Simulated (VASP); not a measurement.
# NaCuH3 (Pm-3m) in VASP: notebook, part 2 of 2

VASP 6.6.1. Earlier steps stand in the parts before.

## 3. Single point, PBE (9.12 Å³/atom)

This run uses another cell than the first one, of 9.12 Å³/atom.

The input, INCAR:

```
SYSTEM = NaCuH3
PREC = Accurate
ENCUT = 600
EDIFF = 1E-6
ISMEAR = 0
SIGMA = 0.1
LREAL = .False.
LASPH = .True.
NELM = 120
ALGO = Normal
ISIF = 2
LWAVE = .False.
LCHARG = .False.
GGA = PE
NBANDS = 18
GGA_COMPAT = .False.
```

The input, KPOINTS:

```
regular mesh
0
Gamma
  10 10 10
  0 0 0
```

The input, POSCAR:

```
NaCuH3
1.0
    3.5725490113      0.0000000000      0.0000000000
    0.0000000000      3.5725490113      0.0000000000
    0.0000000000      0.0000000000      3.5725490113
Na Cu H
1 1 3
Direct
    0.0000000000      0.0000000000      0.0000000000
    0.5000000000      0.5000000000      0.5000000000
    0.0000000000      0.5000000000      0.5000000000
    0.5000000000      0.0000000000      0.5000000000
    0.5000000000      0.5000000000      0.0000000000
```

Potentials or basis: VASP PAW PBE potentials, release 64 (Na_pv, Cu, H).

The run is started by

```console
$ cat potpaw_PBE.64/Na_pv/POTCAR potpaw_PBE.64/Cu/POTCAR potpaw_PBE.64/H/POTCAR > POTCAR
$ mpirun -np 1 vasp_std > vasp.out
```

OUTCAR:

```text
SYSTEM = NaCuH3
   PREC = Accurate
   ENCUT = 600
   EDIFF = 1E-6
   ISMEAR = 0
   LREAL = .False.
   LASPH = .True.
   NELM = 120
   ISIF = 2
   GGA = PE

 ion  position               nearest neighbor table
   1  0.000  0.000  0.000-
   2  0.500  0.500  0.500-   3 1.79   4 1.79   5 1.79   5 1.79   4 1.79   3 1.79
   3  0.000  0.500  0.500-   2 1.79   2 1.79
   4  0.500  0.000  0.500-   2 1.79   2 1.79
   5  0.500  0.500  0.000-   2 1.79   2 1.79

  LATTYP: Found a simple cubic cell.
 ALAT       =     3.5725490113

  Lattice vectors:

 A1 = (   3.5725490113,   0.0000000000,   0.0000000000)
 A2 = (   0.0000000000,   3.5725490113,   0.0000000000)
 A3 = (   0.0000000000,   0.0000000000,   3.5725490113)

Analysis of symmetry for initial positions (statically):
=====================================================================
 Subroutine PRICEL returns:
 Original cell was already a primitive cell.

 Routine SETGRP: Setting up the symmetry group for a
 simple cubic supercell.

 Subroutine GETGRP returns: Found 48 space group operations
 (whereof 48 operations were pure point group operations)
 out of a pool of 48 trial point group operations.

The static configuration has the point symmetry O_h .

Analysis of symmetry for dynamics (positions and initial velocities):
=====================================================================
 Subroutine PRICEL returns:
 Original cell was already a primitive cell.

 Routine SETGRP: Setting up the symmetry group for a
 simple cubic supercell.

 Subroutine GETGRP returns: Found 48 space group operations
 (whereof 48 operations were pure point group operations)
 out of a pool of 48 trial point group operations.

The dynamic configuration has the point symmetry O_h .

 Subroutine INISYM returns: Found 48 space group operations
 (whereof 48 operations are pure point group operations),
 and found     1 'primitive' translations

[... 122 lines left out ...]
  Fermi-wavevector in a.u.,A,eV,Ry     =   1.264260  2.389105 21.746918  1.598353
  Thomas-Fermi vector in A             =   2.397574
   LORBIT       =      0    0 simple, 1 ext, 2 COOP (PROOUT), +10 PAW based schemes
   GGA     = PE    functional components
   LHFCALC =     F    Hartree Fock is set to
   AEXX    =    0.0000 exact exchange contribution
   IVDW    =     0    specifies the selected vdW correction
   LEPSILON=     F    determine dielectric tensor
   LRPA    =     F    only Hartree local field effects (RPA)
 non-spin polarized calculation
 Gauss-broadening in eV      SIGMA  =   0.10
  energy-cutoff  :      600.00
  volume of cell :       45.60
 maximum number of plane-waves:      1568
 NGX is ok and might be reduce to    30

 number of electron      20.9999985 magnetization

 Free energy of the ion-electron system (eV)
  ---------------------------------------------------
  ext. energy  EPLUGINS =         0.00000000
  ---------------------------------------------------
  free energy    TOTEN  =       -15.29457682 eV

  energy without entropy =      -15.29159419  energy(sigma->0) =      -15.29308550

 E-fermi :   2.4503     XC(G=0):  -9.5917

 val. band max:        2.3895613446   @ k =   0.3000   0.2000   0.2000
 cond. band min:       2.5240799596   @ k =   0.4000   0.2000   0.2000
 fundamental gap:      0.1345186150
 Fermi energy:         2.4502644345

 k-point     1 :       0.0000    0.0000    0.0000
  band No.  band energies     occupation
      1     -21.1737      2.00000
      2     -21.1737      2.00000
      3     -21.1737      2.00000
      4      -6.2858      2.00000
      5      -2.5680      2.00000
      6      -2.5680      2.00000
[... 481 lines left out ...]
      5      -2.4440      2.00000
      6      -2.3943      2.00000
[... 10 lines left out ...]
     17      14.0407      0.00000
     18      15.8881      0.00000

 [... further k-points ...]

------------------------ aborting loop because EDIFF is reached ----------------------------------------

  FORCE on cell =-STRESS in cart. coord.  units (eV):
  Direction    XX          YY          ZZ          XY          YZ          ZX
  --------------------------------------------------------------------------------------
  -------------------------------------------------------------------------------------
  Total       -0.9537703     -0.9537703     -0.9537703     -0.0000000     -0.0000000      0.0000000
  in kB      -33.5134994    -33.5134994    -33.5134994     -0.0000000     -0.0000000      0.0000000
  external PRESSURE =     -33.5134994 kB  Pullay stress =       0.0000000 kB

 VOLUME and BASIS-vectors are now :
 -----------------------------------------------------------------------------
  energy-cutoff  :      600.00
  volume of cell :       45.60
      direct lattice vectors                 reciprocal lattice vectors
     3.572549011  0.000000000  0.000000000     0.279912185  0.000000000  0.000000000
     0.000000000  3.572549011  0.000000000     0.000000000  0.279912185  0.000000000
     0.000000000  0.000000000  3.572549011     0.000000000  0.000000000  0.279912185

 POSITION                                       TOTAL-FORCE (eV/Angst)
 -----------------------------------------------------------------------------------
      0.00000      0.00000      0.00000         0.000000      0.000000      0.000000
      1.78627      1.78627      1.78627         0.000000      0.000000      0.000000
      0.00000      1.78627      1.78627         0.000000      0.000000      0.000000
      1.78627      0.00000      1.78627         0.000000      0.000000      0.000000
      1.78627      1.78627      0.00000         0.000000      0.000000      0.000000
 -----------------------------------------------------------------------------------
    total drift:                                0.000000      0.000000      0.000000

  FREE ENERGIE OF THE ION-ELECTRON SYSTEM (eV)
  ---------------------------------------------------
  free  energy   TOTEN  =       -15.2945768182 eV

  energy  without entropy=      -15.2915941887  energy(sigma->0) =      -15.29308550
```

Run time: 33 s. Hardware: 1 thread of Intel Xeon (Emerald Rapids), shared host; peak memory 0.21 GiB.

What came out:

```
Free energy            : -15.2946 eV
Pressure               : -3.4 GPa
Band gap on the k mesh : zero (an odd number of electrons rules out a gap without spin polarisation)
```

Caveat: the cell stands under tension; an odd number of electrons without spin polarisation forces a metal; a magnetic or distorted state may lie lower.

The gap in the log of VASP goes by the Fermi energy; the results here count the filled bands.